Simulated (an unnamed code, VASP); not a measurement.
**Ir2C3 in VASP and in the unnamed code**

INCAR

```
SYSTEM = Ir2C3
PREC = Accurate
ENCUT = 520
EDIFF = 1E-6
ISMEAR = 0
SIGMA = 0.1
LREAL = .FALSE.
LASPH = .TRUE.
NELM = 100
ALGO = Fast
ISIF = 2
LWAVE = .FALSE.
LCHARG = .FALSE.
GGA = PE
NBANDS = 41
```

Contents of KPOINTS:

```
regular mesh
0
G
  6 6 6
  0 0 0
```

The input POSCAR:

```
Ir2C3
1.0
    2.5197014159      1.4547502907      4.5862349620
   -2.5197014159      1.4547502907      4.5862349620
    0.0000000000     -2.9095005815      4.5862349620
Ir C
4 6
Direct
    0.8521800000      0.8521800000      0.8521800000
    0.6478200000      0.6478200000      0.6478200000
    0.1478200000      0.1478200000      0.1478200000
    0.3521800000      0.3521800000      0.3521800000
    0.0562500000      0.4437500000      0.7500000000
    0.7500000000      0.0562500000      0.4437500000
    0.4437500000      0.7500000000      0.0562500000
    0.9437500000      0.5562500000      0.2500000000
    0.2500000000      0.9437500000      0.5562500000
    0.5562500000      0.2500000000      0.9437500000
```

Input for the unnamed code:

```yaml
crystal:
  lattice:
    - [2.5197014159, 1.4547502907, 4.586234962]
    - [-2.5197014159, 1.4547502907, 4.586234962]
    - [0.0, -2.9095005815, 4.586234962]
  atoms:
    - { symbol: Ir, position: [0.85218, 0.85218, 0.85218] }
    - { symbol: Ir, position: [0.64782, 0.64782, 0.64782] }
    - { symbol: Ir, position: [0.14782, 0.14782, 0.14782] }
    - { symbol: Ir, position: [0.35218, 0.35218, 0.35218] }
    - { symbol: C, position: [0.05625, 0.44375, 0.75] }
    - { symbol: C, position: [0.75, 0.05625, 0.44375] }
    - { symbol: C, position: [0.44375, 0.75, 0.05625] }
    - { symbol: C, position: [0.94375, 0.55625, 0.25] }
    - { symbol: C, position: [0.25, 0.94375, 0.55625] }
    - { symbol: C, position: [0.55625, 0.25, 0.94375] }
basis:
  ecutwfc: 420
kpoints:
  mp_grid: { grid: [6, 6, 6] }
hamiltonian:
  xc: pbe
scf:
  occupations: { method: gaussian, width: 0.1 }
  lower_state_search: "off"
output:
  forces: true
  stress: true
  eigenvalues: true
```

Alike in both runs: task single point; functional PBE; k mesh 6 × 6 × 6; occupations gaussian, width 0.1 eV; no spin polarisation.

|  | VASP | unnamed code |
| --- | --- | --- |
| version | VASP 6.6.1 | unnamed code |
| potentials or method | VASP PAW PBE potentials, release 64 (Ir, C) | scalar-relativistic, plane waves, PAW |
| plane-wave cutoff (eV) | 520 | 420 |
| valence electrons in the cell | 60 | 92 |

VASP gave:

| Quantity | Value |
| --- | --- |
| gap on the k mesh at the Fermi level (eV) | none |
| rms of the force components (eV/Å) | 1.395 |

Question: Which values does the unnamed code return?

Answer: gap on the k mesh at the Fermi level (eV): none; rms of the force components (eV/Å): 1.399.

Atom by atom the forces differ by 0.015 eV/Å (rms over components). A gap of «none» marks a metal or a gap that the smearing closes. VASP's potentials hold 60 valence electrons a cell and the unnamed code's 92, so a difference there can come from the potentials and not from the codes.

Neither program's run includes spin-orbit coupling.

Cost of the runs:

|  | VASP | unnamed code |
| --- | --- | --- |
| wall time | not given | 12 s |
| run on | 1 core | 1 thread |
| processor | virtual AMD Turin | Arm Neoverse V1 |
| launch command | `mpirun -np 1 vasp_std > vasp.out` | `dft run input.yaml --threads 1 --pin off --max-ram 2560MiB --backend cpu --events-out ev --progress --plain --runs-dir out` |

Each time is that of a single run on a shared host, so it is rough. A run may also have computed things that aren't shown. The unnamed code was a development build. These times show the scale of the cost.
